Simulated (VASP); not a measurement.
A run of VASP 6.6.1 is set up as follows.

The input INCAR:

```
  PREC = Accurate
  ENCUT = 620
  EDIFF = 1E-8
  ISMEAR = -1
  SIGMA = 0.02
  LREAL = False
  LASPH = True
  NELM = 120
  ALGO = Normal
  ISIF = 2
  LWAVE = False
  LCHARG = False
  GGA = CA
  LEFG = True
  NBANDS = 33
  GGA_COMPAT = False
```

KPOINTS

```
regular mesh
0
Gamma
  5 5 7
```

Contents of POSCAR:

```
MgF2
1.0
    4.5902836292      0.0000000000      0.0000000000
    0.0000000000      4.5902836292      0.0000000000
    0.0000000000      0.0000000000      2.9956584505
Mg F
2 4
Direct
    0.0000000000      0.0000000000      0.0000000000
    0.5000000000      0.5000000000      0.5000000000
    0.3028000000      0.3028000000      0.0000000000
    0.1972000000      0.8028000000      0.5000000000
    0.6972000000      0.6972000000      0.0000000000
    0.8028000000      0.1972000000      0.5000000000
```

Potentials or basis: VASP PAW LDA potentials, release 64 (Mg_sv, F).

Command:

```sh
$ cat potpaw_LDA.64/Mg_sv/POTCAR potpaw_LDA.64/F/POTCAR > POTCAR
$ mpirun -np 1 vasp_std > vasp.out
```

Task: What does it give for the pressure?

Result: -1.1 GPa.

Task: Predict the band gap on the k mesh.

Result: 7.03 eV.

Task: What does it give for the largest force?

Result: 0.016 eV/Å.

Forces in eV/Å, atoms in the order of the input:
```
Mg   0.000  0.000  0.000
Mg   0.000  0.000  0.000
F   -0.012 -0.012  0.000
F    0.012 -0.012  0.000
F    0.012  0.012  0.000
F   -0.012  0.012  0.000
```

Caveat: without QUAD_EFG the Cq values of the log hold for a quadrupole moment of 1 mb, not for the nuclei.

The VASP run behind this (6 atoms in its input) needed 69 s of wall time on one MPI rank of AMD EPYC 7R43 (Zen 3). The host was shared with other jobs, which can slow a run.
